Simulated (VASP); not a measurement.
Runs of VASP 6.6.1 on Er. The structure is that of space group Im-3m (No. 229), or close to it. The cells are those of the table. This isn't the form of Er at room conditions, which is hcp.

```csv
spin,cell,gap on the mesh (eV),pressure (GPa),moment (μB)
"collinear, ferromagnetic start","a = 3.099 Å, angles 109.5°, 1 atom",none,13.8,(b)
off,"a = 3.180 Å, angles 109.5°, 1 atom",none,6.6,-
off,"a = 3.536 Å, angles 109.5°, 1 atom",none,-3.6,-
off,"a = 2.983 Å, angles 109.5°, 1 atom",none,17.2,-
"collinear, ferromagnetic start","a = 2.983 Å, angles 109.5°, 1 atom",none,21.2,(c)
off,"a = 3.380 Å, angles 109.5°, 1 atom",none,(a),-
```

Alike in all rows: task single point; level PBEsol; potentials or basis VASP PAW PBE potentials, release 64 (Er); k mesh 12 × 12 × 12; cutoff (eV) 600; smearing fermi-dirac 0.05 eV.

Problem. Estimate the missing entries.

Solution. (a) 1.0; (b) 2.28; (c) 2.26.

Caveats: the PAW data sets were made with another functional, which shifts forces and pressure a little; spin-orbit coupling is left out, which moves the levels of the heavy elements; semilocal functionals describe open f shells poorly, which spoils levels, moments and volumes; the cell stands under pressure (at least some runs); the magnetic or orbital state may not be the lowest (at least some runs); the cell stands under tension (at least some runs).

A k mesh can miss the band edges, and the runs leave out spin-orbit coupling on Er.

A gap of «none» marks levels without a gap at the run's occupations.

Run times: 6 timed runs behind this (PBEsol single point) took 39 s to 4.3 min of wall time each (median 96 s), on one MPI rank of Intel Xeon (Emerald Rapids) or Intel Xeon 8481C. Launch command: `mpirun -np 1 vasp_std > vasp.out`. The hosts were shared with other jobs, which can slow a run.
